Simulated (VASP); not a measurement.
A run of VASP 6.6.1 is set up as follows.

INCAR

```
SYSTEM = Zr
ALGO     = Normal         ! electronic algorithm
DIPOL    = 0.5 0.5 0.500
EDIFF    = 1E-6           ! SCF threshold, eV
EDIFFG   = -0.01          ! ionic threshold
ENCUT    = 520            ! plane-wave cutoff, eV
IBRION   = 2              ! ionic algorithm
IDIPOL   = 3            
ISIF     = 2              ! what is computed and relaxed
ISMEAR   = -1             ! smearing method
LASPH    = .TRUE.         ! aspherical terms in the spheres
LCHARG   = .FALSE.        ! write CHGCAR
LDIPOL   = .TRUE.       
LREAL    = .FALSE.        ! projectors in reciprocal space
LWAVE    = .FALSE.        ! write WAVECAR
NELM     = 80             ! most SCF steps
NSW      = 32             ! ionic steps
PREC     = Accurate       ! precision mode
SIGMA    = 0.1            ! smearing width, eV
```

File KPOINTS:

```
k-points
0
G
  15 15 1
  0 0 0
```

Contents of POSCAR:

```
Zr
1.0
    3.1435815868      0.0000000000      0.0000000000
   -1.5717907934      2.7224215131      0.0000000000
    0.0000000000      0.0000000000     18.5467000000
Zr
2
Direct
    0.8333333333      0.1666666667      0.4379715729
    0.1666666667      0.8333333333      0.5620284271
```

Potentials or basis: VASP PAW LDA potentials, release 64 (Zr_sv).

The run is started by

```sh
$ cat potpaw_LDA.64/Zr_sv/POTCAR > POTCAR
$ mpirun -np 1 vasp_std > vasp.out
```

(1) Predict the energy gained by relaxing.

(2) Predict the band gap on the k mesh.

## Answers

(1) 0.0 meV/atom.

(2) zero (bands 12 and 13 overlap by 0.68 eV).

Run time: the LDA relaxation behind this (2 atoms in its input) took 2.5 min on one MPI rank of Intel Xeon 8481C. The host was shared with other jobs.
